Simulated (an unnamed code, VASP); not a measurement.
## CuNi2: VASP beside the unnamed code

```
Cu Ni
1.0
     4.33318    0.00000    0.00000
    -2.16659    3.75264    0.00000
     0.00000    0.00000    4.13875
Cu Ni
2 4
Direct
  0.33333 0.66667 0.50000
  0.66667 0.33333 0.50000
  0.00000 0.67170 0.00000
  0.67170 0.00000 0.00000
  0.32830 0.32830 0.00000
  0.00000 0.00000 0.50000
```

Alike in both runs: functional PBE; k mesh 6 × 6 × 4; occupations gaussian, width 0.1 eV; collinear spin.

The unnamed code relaxed the structure, and its values are those at the end. VASP's run is a single point on that final structure, the one shown.

```csv
,VASP,unnamed code
version,VASP 6.6.1,unnamed code
potentials or method,"VASP PAW PBE potentials, release 64 (Cu, Ni)","scalar-relativistic, plane waves, PAW"
plane-wave cutoff (eV),520,420
valence electrons in the cell,62,110
```

VASP gave:

| Quantity | Value |
| --- | --- |
| gap on the k mesh at the Fermi level (eV) | none |
| pressure (GPa) | 0.2 |
| rms of the force components (eV/Å) | 0.013 |
| net moment per atom (μB) | 0.27 |
| size of the moment on the site where the two differ most (μB) | 0.36 |

What did the unnamed code give for the same quantities?

gap on the k mesh at the Fermi level (eV): none; pressure (GPa): 0.1; rms of the force components (eV/Å): 0.012; net moment per atom (μB): 0.28; size of the moment on the site where the two differ most (μB): 0.39.

Site moments also hang on the region over which each program counts them. A gap of «none» marks a metal or a gap that the smearing closes. VASP's potentials hold 62 valence electrons a cell and the unnamed code's 110, so a difference there can come from the potentials and not from the codes.

The k mesh is coarse, so the values compare programs but aren't converged.

Cost of the runs:

|  | VASP | unnamed code |
| --- | --- | --- |
| wall time | not given | 65 s |
| run on | 1 core | 4 threads |
| processor | Intel Xeon Platinum 8259CL (Skylake/Cascade Lake) | Intel Xeon at 2.5 GHz (Skylake/Cascade Lake) |
| launch command | `mpirun -np 1 vasp_std > vasp.out` | `dft run input.yaml --threads 4 --pin off --max-ram 8192MiB --backend cpu --events-out ev --progress --plain --runs-dir out` |

Each time is that of a single run on a shared host, so it is rough. The unnamed code's time covers its whole relaxation, of 4 steps. The unnamed code was a development build.
